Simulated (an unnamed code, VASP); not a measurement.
## Co: VASP beside the unnamed code

```
CELL_PARAMETERS angstrom
2.45642 0.00000 0.00000
-1.22821 2.12732 0.00000
0.00000 0.00000 7.93883
ATOMIC_POSITIONS crystal
Co 0.33333 0.66667 0.12500
Co 0.33333 0.66667 0.62500
Co 0.66667 0.33333 0.37500
Co 0.66667 0.33333 0.87500
```

Alike in both runs: task single point; functional PBEsol; k mesh 18 × 18 × 4; occupations gaussian, width 0.15 eV; collinear spin.

|  | VASP | unnamed code |
| --- | --- | --- |
| version | VASP 6.6.1 | unnamed code |
| potentials or method | VASP PAW PBE potentials, release 64 (Co_sv) | scalar-relativistic, plane waves, PAW |
| plane-wave cutoff (eV) | 690 | 420 |
| valence electrons in the cell | 68 | 68 |

```tsv
	VASP	unnamed code	unnamed code less VASP
gap on the k mesh at the Fermi level (eV)	none	none	-
pressure (GPa)	-1.5	0.0	+1.58
traceless stress, the component that is largest in VASP (GPa)	0.05	0.07	+0.023
net moment per atom (μB)	1.57	1.57	+0.001
size of the moment on the site where the two differ most (μB)	1.63	1.64	+0.007
```

VASP's potentials were made for PBE, not for PBEsol. Site moments also hang on the region over which each program counts them. A gap of «none» marks a metal or a gap that the smearing closes.

Run times:

- unnamed code: 43 s of wall time on 1 thread of an Arm Neoverse V1, started by `dft run input.yaml --threads 1 --pin off --max-ram 2560MiB --backend cpu --events-out ev --progress --plain --runs-dir out`.

Each time is that of a single run on a host shared with other jobs, which can slow it. A time includes anything else that the run computed. The unnamed code was a development build.
